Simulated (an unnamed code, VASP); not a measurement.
## One calculation of NiGe3O4, two programs

```
Ni Ge O
1.0
    -0.32514    0.19740    4.80859
     5.27425    0.15470   -0.36241
     0.14994    5.30637    0.21425
Ni Ge O
1 3 4
Direct
  0.03498 0.99488 0.02818
  0.77075 0.51810 0.97106
  0.30319 0.50156 0.35871
  0.78174 0.06116 0.56364
  0.97587 0.27813 0.81879
  0.04226 0.66828 0.18847
  0.94830 0.80548 0.75148
  0.10291 0.17241 0.31967
```

Change from the starting cell: cell x1, atoms moved at random (sigma 0.15 Å) and cell strained at random (1.5 %), then relaxed without symmetry.

Alike in both runs: functional PBE; k mesh 6 × 4 × 4; occupations gaussian, width 0.2 eV; no spin polarisation.

The unnamed code relaxed the structure, and its values are those at the end. VASP's run is a single point on that final structure, the one shown.

```csv
,VASP,unnamed code
version,VASP 6.6.1,unnamed code
potentials or method,"VASP PAW PBE potentials, release 64 (Ni, Ge_d, O)","scalar-relativistic, plane waves, PAW"
plane-wave cutoff (eV),520,420
valence electrons in the cell,76,84
```

```tsv
	VASP	unnamed code	unnamed code less VASP
gap on the k mesh at the Fermi level (eV)	0.43	0.47	+0.035
least direct gap on the mesh (eV)	0.58	0.61	+0.029
pressure (GPa)	0.2	0.1	-0.17
rms of the force components (eV/Å)	0.029	0.009	-0.0205
```

VASP's potentials hold 76 valence electrons a cell and the unnamed code's 84, so a difference there can come from the potentials and not from the codes.

Run times:

- unnamed code: 7.5 min of wall time on 1 thread of an Intel Xeon 6975P-C (Granite Rapids), started by `dft run input.yaml --threads 1 --pin off --max-ram 2560MiB --backend cpu --events-out ev --progress --plain --runs-dir out`.

Each time is that of a single run on a shared host, so it is rough. The unnamed code's time covers its whole relaxation, of 22 steps. The unnamed code was a development build. These times show the scale of the cost.
